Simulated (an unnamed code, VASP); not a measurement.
## In in VASP and in the unnamed code

```
CELL_PARAMETERS angstrom
-1.60199 1.62820 2.47557
1.62820 -1.60199 2.47557
1.52605 1.52605 -2.45834
ATOMIC_POSITIONS crystal
In 0.00000 0.00000 0.00000
```

Alike in both runs: task single point; functional LDA; k mesh 7 × 7 × 9; occupations fermi-dirac, width 0.1 eV; no spin polarisation.

```csv
,VASP,unnamed code
version,VASP 6.6.1,unnamed code
potentials or method,"VASP PAW LDA potentials, release 64 (In_d), cutoff 520 eV","plane waves (420 eV) with PAW, scalar-relativistic"
valence electrons in the cell,13,13
```

|  | VASP | unnamed code | unnamed code less VASP |
| --- | --- | --- | --- |
| pressure (GPa) | 0.0 | 0.0 | -0.03 |
| traceless stress, the component that is largest in VASP (GPa) | 0.57 | 0.58 | +0.013 |

LDA's correlation is that of Perdew and Zunger in VASP and of Perdew and Wang (1992) in the unnamed code.

Cost of the runs:

|  | VASP | unnamed code |
| --- | --- | --- |
| wall time | not given | 1.2 s |
| run on | 1 core | 2 threads |
| processor | Intel Xeon Platinum 8259CL (Skylake/Cascade Lake) | Arm Neoverse V1 |
| launch command | `mpirun -np 1 vasp_std > vasp.out` | `dft run input.yaml --threads 2 --pin off --max-ram 5120MiB --backend cpu --events-out ev --progress --plain --runs-dir out` |

Each run was timed once on a shared host, so it is rough. A run may also have computed things that aren't shown. The unnamed code was a development build. These times show the scale of the cost.
